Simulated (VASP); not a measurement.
# CuMo2 (Fm-3m) in VASP: single point with PBE

Aim: the single point of CuMo2 with PBE.

Everything below comes from runs of VASP 6.6.1. Logs are shortened: lines on timing, memory, paths and dates and some standing lists are left out, and cuts for length are marked.

## 1. The cell of the first run

It takes space group Fm-3m (No. 225, cubic). Conventional cell: a = 5.489 Å, b = 5.489 Å, c = 5.489 Å, α = 90.00°, β = 90.00°, γ = 90.00°. Within 3.1 Å of Cu (site symmetry m-3m) lie 8 Mo at 2.38 Å. Within 3.1 Å of Mo (site symmetry -43m) lie 4 Cu at 2.38 Å and 6 Mo at 2.74 Å.

## 2. Single point, PBE

File INCAR:

```
  PREC = Accurate
  ENCUT = 600
  EDIFF = 1E-6
  ISMEAR = 0
  SIGMA = 0.1
  LREAL = F
  LASPH = T
  NELM = 120
  ALGO = Normal
  ISIF = 2
  LWAVE = F
  LCHARG = F
  GGA = PE
  NBANDS = 26
  GGA_COMPAT = F
```

File KPOINTS:

```
regular mesh
0
Gamma
  6 6 6
```

File POSCAR:

```
CuMo2
1.0
    0.0000000000      2.7444426584      2.7444426584
    2.7444426584      0.0000000000      2.7444426584
    2.7444426584      2.7444426584      0.0000000000
Cu Mo
1 2
Direct
    0.0000000000      0.0000000000      0.0000000000
    0.2500000000      0.2500000000      0.2500000000
    0.7500000000      0.7500000000      0.7500000000
```

Potentials or basis: VASP PAW PBE potentials, release 64 (Cu, Mo_sv).

Run with:

```
$ cat potpaw_PBE.64/Cu/POTCAR potpaw_PBE.64/Mo_sv/POTCAR > POTCAR
$ mpirun -np 1 vasp_std > vasp.out
```

OUTCAR:

```text
PREC = Accurate
   ENCUT = 600
   EDIFF = 1E-6
   ISMEAR = 0
   LREAL = F
   LASPH = T
   NELM = 120
   ISIF = 2
   GGA = PE

 ion  position               nearest neighbor table
   1  0.000  0.000  0.000-   3 2.38   3 2.38   3 2.38   2 2.38   3 2.38   2 2.38   2 2.38   2 2.38

   2  0.250  0.250  0.250-   1 2.38   1 2.38   1 2.38   1 2.38   3 2.74   3 2.74   3 2.74   3 2.74
                             3 2.74   3 2.74
   3  0.750  0.750  0.750-   1 2.38   1 2.38   1 2.38   1 2.38   2 2.74   2 2.74   2 2.74   2 2.74
                             2 2.74   2 2.74

  LATTYP: Found a face centered cubic cell.
 ALAT       =     5.4888853168

  Lattice vectors:

 A1 = (   0.0000000000,   2.7444426584,   2.7444426584)
 A2 = (   2.7444426584,   0.0000000000,   2.7444426584)
 A3 = (   2.7444426584,   2.7444426584,   0.0000000000)

Analysis of symmetry for initial positions (statically):
=====================================================================
 Subroutine PRICEL returns:
 Original cell was already a primitive cell.

 Routine SETGRP: Setting up the symmetry group for a
 face centered cubic supercell.

 Subroutine GETGRP returns: Found 48 space group operations
 (whereof 48 operations were pure point group operations)
 out of a pool of 48 trial point group operations.

The static configuration has the point symmetry O_h .

Analysis of symmetry for dynamics (positions and initial velocities):
=====================================================================
 Subroutine PRICEL returns:
 Original cell was already a primitive cell.

 Routine SETGRP: Setting up the symmetry group for a
 face centered cubic supercell.

 Subroutine GETGRP returns: Found 48 space group operations
 (whereof 48 operations were pure point group operations)
 out of a pool of 48 trial point group operations.

The dynamic configuration has the point symmetry O_h .

 Subroutine INISYM returns: Found 48 space group operations
 (whereof 48 operations are pure point group operations),
 and found     1 'primitive' translations

----------------------------------------------------------------------------------------

                                     Primitive cell

  volume of cell :      41.3421

  direct lattice vectors                    reciprocal lattice vectors
     0.000000000  2.744442658  2.744442658    -0.182186353  0.182186353  0.182186353
     2.744442658  0.000000000  2.744442658     0.182186353 -0.182186353  0.182186353
     2.744442658  2.744442658  0.000000000     0.182186353  0.182186353 -0.182186353

  length of vectors
     3.881228029  3.881228029  3.881228029     0.315556021  0.315556021  0.315556021

  position of ions in fractional coordinates (direct lattice)
     0.000000000  0.000000000  0.000000000
     0.250000000  0.250000000  0.250000000
     0.750000000  0.750000000  0.750000000

  ion indices of the primitive-cell ions
   primitive index   ion index
                 1           1
                 2           2
                 3           3

----------------------------------------------------------------------------------------

 KPOINTS: regular mesh

Automatic generation of k-mesh.
 Grid dimensions read from file:
 generate k-points for:    6    6    6

 Generating k-lattice:

  Cartesian coordinates                     Fractional coordinates (reciprocal lattice)
    -0.030364392  0.030364392  0.030364392     0.166666667  0.000000000  0.000000000
     0.030364392 -0.030364392  0.030364392     0.000000000  0.166666667  0.000000000
     0.030364392  0.030364392 -0.030364392     0.000000000  0.000000000  0.166666667

  Length of vectors
     0.052592670  0.052592670  0.052592670

  Shift w.r.t. Gamma in fractional coordinates (k-lattice)
     0.000000000  0.000000000  0.000000000

 Subroutine IBZKPT returns following result:
 ===========================================

 Found     16 irreducible k-points:

 Following reciprocal coordinates:
            Coordinates               Weight
  0.000000  0.000000  0.000000      1.000000
  0.166667  0.000000  0.000000      8.000000
  0.333333  0.000000  0.000000      8.000000
  0.500000  0.000000  0.000000      4.000000
  0.166667  0.166667  0.000000      6.000000
  0.333333  0.166667  0.000000     24.000000
[... 8 lines left out ...]
 -0.333333  0.333333  0.166667     24.000000
 -0.333333  0.500000  0.166667     12.000000
   k-points           NKPTS =     16   k-points in BZ     NKDIM =     16   number of bands    NBANDS=     26
   number of dos      NEDOS =    301   number of ions     NIONS =      3
   total plane-waves  NPLWV =  32768
   dimension x,y,z NGX =    32 NGY =   32 NGZ =   32
   dimension x,y,z NGXF=    64 NGYF=   64 NGZF=   64
   ions per type =               1   2
   NGX,Y,Z   is equivalent  to a cutoff of  13.71, 13.71, 13.71 a.u.
   NGXF,Y,Z  is equivalent  to a cutoff of  27.41, 27.41, 27.41 a.u.
 SYSTEM =  unknown system
   PREC   = accura    normal or accurate (medium, high low for compatibility)
   ISTART =      0    job   : 0-new  1-cont  2-samecut
   ICHARG =      2    charge: 1-file 2-atom 10-const
   ISPIN  =      1    spin polarized calculation?
   LNONCOLLINEAR =      F non collinear calculations
   LSORBIT =      F    spin-orbit coupling
   LASPH  =      T    aspherical Exc in radial PAW
   ENCUT  =  600.0 eV  44.10 Ry    6.64 a.u.   7.75  7.75  7.75*2*pi/ulx,y,z
   NELM   =    120;   NELMIN=  2; NELMDL= -5     # of ELM steps
   EDIFF  = 0.1E-05   stopping-criterion for ELM
   LREAL  =      F    real-space projection
   EDIFFG = 0.1E-04   stopping-criterion for IOM
   NSW    =      0    number of steps for IOM
   IBRION =     -1    ionic relax: 0-MD 1-quasi-New 2-CG
   NFREE  =      0    steps in history (QN), initial steepest desc. (CG)
   ISIF   =      2    stress and relaxation
   ISYM   =      2    0-nonsym 1-usesym 2-fastsym
   POTIM  = 0.5000    time-step for ionic-motion
   TEBEG  =    0.0;   TEEND  =   0.0 temperature during run
   PSTRESS=    0.0 pullay stress
   NELECT =      39.0000    total number of electrons
   NUPDOWN=      -1.0000    fix difference up-down
   EMIN   =  10.00;   EMAX   =-10.00  energy-range for DOS
   EFERMI =   0.00;   METHOD = LEGACY
   ISMEAR =     0;   SIGMA  =   0.10  broadening in eV -4-tet -1-fermi 0-gaus
   EFERMI_NEDOS =   21; number of points for ismear=-14 and -15
   IALGO  =     38    algorithm
   IMIX   =      4    mixing-type and parameters
     AMIX     =   0.40;   BMIX     =  1.00
     AMIX_MAG =   1.60;   BMIX_MAG =  1.00
  volume/ion in A,a.u.               =      13.78        93.00
  Fermi-wavevector in a.u.,A,eV,Ry     =   1.605581  3.034108 35.074325  2.577890
  Thomas-Fermi vector in A             =   2.701905
   LORBIT       =      0    0 simple, 1 ext, 2 COOP (PROOUT), +10 PAW based schemes
   GGA     = PE    functional components
   LHFCALC =     F    Hartree Fock is set to
   AEXX    =    0.0000 exact exchange contribution
   IVDW    =     0    specifies the selected vdW correction
   LEPSILON=     F    determine dielectric tensor
   LRPA    =     F    only Hartree local field effects (RPA)
 non-spin polarized calculation
 Gauss-broadening in eV      SIGMA  =   0.10
  energy-cutoff  :      600.00
  volume of cell :       41.34
 maximum number of plane-waves:      1411
   NGX = 15   NGY = 15   NGZ = 15

 number of electron      39.0000003 magnetization

 Free energy of the ion-electron system (eV)
  ---------------------------------------------------
  ext. energy  EPLUGINS =         0.00000000
  ---------------------------------------------------
  free energy    TOTEN  =       -21.82337007 eV

  energy without entropy =      -21.81063427  energy(sigma->0) =      -21.81700217

 E-fermi :  11.8063     XC(G=0): -13.3000

 val. band max:       11.7299880445   @ k =   0.5000   0.0000   0.0000
 cond. band min:      11.8179015008   @ k =  -0.3333   0.1667   0.0000
 fundamental gap:      0.0879134563
 Fermi energy:        11.8063252527

 k-point     1 :       0.0000    0.0000    0.0000
  band No.  band energies     occupation
      1     -49.0720      2.00000
      2     -48.7439      2.00000
      3     -23.4351      2.00000
      4     -23.4351      2.00000
      5     -23.4351      2.00000
      6     -22.7111      2.00000
[... 18 lines left out ...]
     25      18.7295      0.00000
     26      22.3627      0.00000

 k-point     2 :       0.1667    0.0000    0.0000
  band No.  band energies     occupation
      1     -49.0494      2.00000
      2     -48.7656      2.00000
      3     -23.3955      2.00000
      4     -23.3911      2.00000
      5     -23.3911      2.00000
      6     -22.7784      2.00000
[... 18 lines left out ...]
     25      19.6376      0.00000
     26      19.9475      0.00000

 k-point     3 :       0.3333    0.0000    0.0000
  band No.  band energies     occupation
      1     -48.9882      2.00000
      2     -48.8249      2.00000
      3     -23.2868      2.00000
      4     -23.2678      2.00000
      5     -23.2678      2.00000
      6     -22.9417      2.00000
[... 18 lines left out ...]
     25      16.2953      0.00000
     26      22.0171      0.00000

 k-point     4 :       0.5000    0.0000    0.0000
  band No.  band energies     occupation
      1     -48.9070      2.00000
      2     -48.9051      2.00000
      3     -23.1399      2.00000
      4     -23.1154      2.00000
      5     -23.0951      2.00000
      6     -23.0951      2.00000
[... 18 lines left out ...]
     25      14.2765      0.00000
     26      23.1557      0.00000

 k-point     5 :       0.1667    0.1667    0.0000
  band No.  band energies     occupation
      1     -49.0436      2.00000
      2     -48.7709      2.00000
      3     -23.4627      2.00000
      4     -23.4627      2.00000
      5     -23.2190      2.00000
      6     -22.9682      2.00000
[... 18 lines left out ...]
     25      19.8991      0.00000
     26      20.6582      0.00000

 k-point     6 :       0.3333    0.1667    0.0000
  band No.  band energies     occupation
      1     -49.0004      2.00000
      2     -48.8121      2.00000
      3     -23.4437      2.00000
      4     -23.4379      2.00000
      5     -23.2024      2.00000
      6     -23.0113      2.00000
[... 18 lines left out ...]
     25      17.6893      0.00000
     26      20.4239      0.00000

 k-point     7 :       0.5000    0.1667    0.0000
  band No.  band energies     occupation
      1     -48.9326      2.00000
      2     -48.8785      2.00000
      3     -23.3963      2.00000
      4     -23.3410      2.00000
      5     -23.3196      2.00000
      6     -22.8749      2.00000
[... 18 lines left out ...]
     25      14.7396      0.00000
     26      20.4960      0.00000

 k-point     8 :      -0.3333    0.1667    0.0000
  band No.  band energies     occupation
      1     -48.9529      2.00000
      2     -48.8587      2.00000
      3     -23.4968      2.00000
      4     -23.1692      2.00000
      5     -23.1339      2.00000
      6     -23.0618      2.00000
[... 18 lines left out ...]
     25      16.0791      0.00000
     26      20.3808      0.00000

 k-point     9 :      -0.1667    0.1667    0.0000
  band No.  band energies     occupation
      1     -49.0157      2.00000
      2     -48.7978      2.00000
      3     -23.4929      2.00000
      4     -23.2493      2.00000
      5     -23.2417      2.00000
      6     -22.9574      2.00000
[... 18 lines left out ...]
     25      19.4209      0.00000
     26      19.9588      0.00000

 k-point    10 :       0.3333    0.3333    0.0000
  band No.  band energies     occupation
      1     -48.9863      2.00000
      2     -48.8242      2.00000
      3     -23.5172      2.00000
      4     -23.5172      2.00000
      5     -23.4602      2.00000
      6     -22.7706      2.00000
[... 18 lines left out ...]
     25      17.5574      0.00000
     26      17.5574      0.00000

 k-point    11 :       0.5000    0.3333    0.0000
  band No.  band energies     occupation
      1     -48.9509      2.00000
      2     -48.8581      2.00000
      3     -23.6145      2.00000
      4     -23.4924      2.00000
      5     -23.4843      2.00000
      6     -22.6955      2.00000
[... 18 lines left out ...]
     25      15.1853      0.00000
     26      18.0382      0.00000

 k-point    12 :      -0.3333    0.3333    0.0000
  band No.  band energies     occupation
      1     -48.9050      2.00000
      2     -48.9045      2.00000
      3     -23.6239      2.00000
      4     -23.3718      2.00000
      5     -23.3452      2.00000
      6     -22.8476      2.00000
[... 18 lines left out ...]
     25      15.2064      0.00000
     26      18.6554      0.00000

 k-point    13 :       0.5000    0.5000    0.0000
  band No.  band energies     occupation
      1     -48.9573      2.00000
      2     -48.8506      2.00000
      3     -23.6961      2.00000
      4     -23.5442      2.00000
      5     -23.5442      2.00000
      6     -22.6297      2.00000
[... 18 lines left out ...]
     25      14.8018      0.00000
     26      16.6085      0.00000

 k-point    14 :       0.5000    0.3333    0.1667
  band No.  band energies     occupation
      1     -48.9594      2.00000
      2     -48.8511      2.00000
      3     -23.5532      2.00000
      4     -23.4266      2.00000
      5     -23.2982      2.00000
      6     -22.8925      2.00000
[... 18 lines left out ...]
     25      16.8990      0.00000
     26      18.6831      0.00000

 k-point    15 :      -0.3333    0.3333    0.1667
  band No.  band energies     occupation
      1     -48.9050      2.00000
      2     -48.9045      2.00000
      3     -23.5611      2.00000
      4     -23.5427      2.00000
      5     -23.1015      2.00000
      6     -23.0985      2.00000
[... 18 lines left out ...]
     25      14.6307      0.00000
     26      18.8970      0.00000

 k-point    16 :      -0.3333    0.5000    0.1667
  band No.  band energies     occupation
      1     -48.9309      2.00000
      2     -48.8776      2.00000
      3     -23.6597      2.00000
      4     -23.5816      2.00000
      5     -23.3244      2.00000
      6     -22.8675      2.00000
[... 18 lines left out ...]
     25      14.5904      0.00000
     26      17.7923      0.00000

------------------------ aborting loop because EDIFF is reached ----------------------------------------

  FORCE on cell =-STRESS in cart. coord.  units (eV):
  Direction    XX          YY          ZZ          XY          YZ          ZX
  --------------------------------------------------------------------------------------
  -------------------------------------------------------------------------------------
  Total       11.6072049     11.6072049     11.6072049      0.0000000      0.0000000      0.0000000
  in kB      449.8272440    449.8272440    449.8272440      0.0000000      0.0000000      0.0000000
  external PRESSURE =     449.8272440 kB  Pullay stress =       0.0000000 kB

 VOLUME and BASIS-vectors are now :
 -----------------------------------------------------------------------------
  energy-cutoff  :      600.00
  volume of cell :       41.34
      direct lattice vectors                 reciprocal lattice vectors
     0.000000000  2.744442658  2.744442658    -0.182186353  0.182186353  0.182186353
     2.744442658  0.000000000  2.744442658     0.182186353 -0.182186353  0.182186353
     2.744442658  2.744442658  0.000000000     0.182186353  0.182186353 -0.182186353

 POSITION                                       TOTAL-FORCE (eV/Angst)
 -----------------------------------------------------------------------------------
      0.00000      0.00000      0.00000         0.000000      0.000000      0.000000
      1.37222      1.37222      1.37222        -0.000000      0.000000      0.000000
      4.11666      4.11666      4.11666        -0.000000     -0.000000     -0.000000
 -----------------------------------------------------------------------------------
    total drift:                                0.000000     -0.000000      0.000000

  FREE ENERGIE OF THE ION-ELECTRON SYSTEM (eV)
  ---------------------------------------------------
  free  energy   TOTEN  =       -21.8233700715 eV

  energy  without entropy=      -21.8106342697  energy(sigma->0) =      -21.81700217
```

Run time: 22 s. Hardware: 1 thread of Intel Xeon 8481C, shared host; peak memory 0.18 GiB.

What came out:

```
Free energy            : -21.8234 eV
Pressure               : 45.0 GPa
Band gap on the k mesh : zero (an odd number of electrons rules out a gap without spin polarisation)
```

Caveat: the cell stands under pressure.

The gap in the log of VASP goes by the Fermi energy; the results here count the filled bands.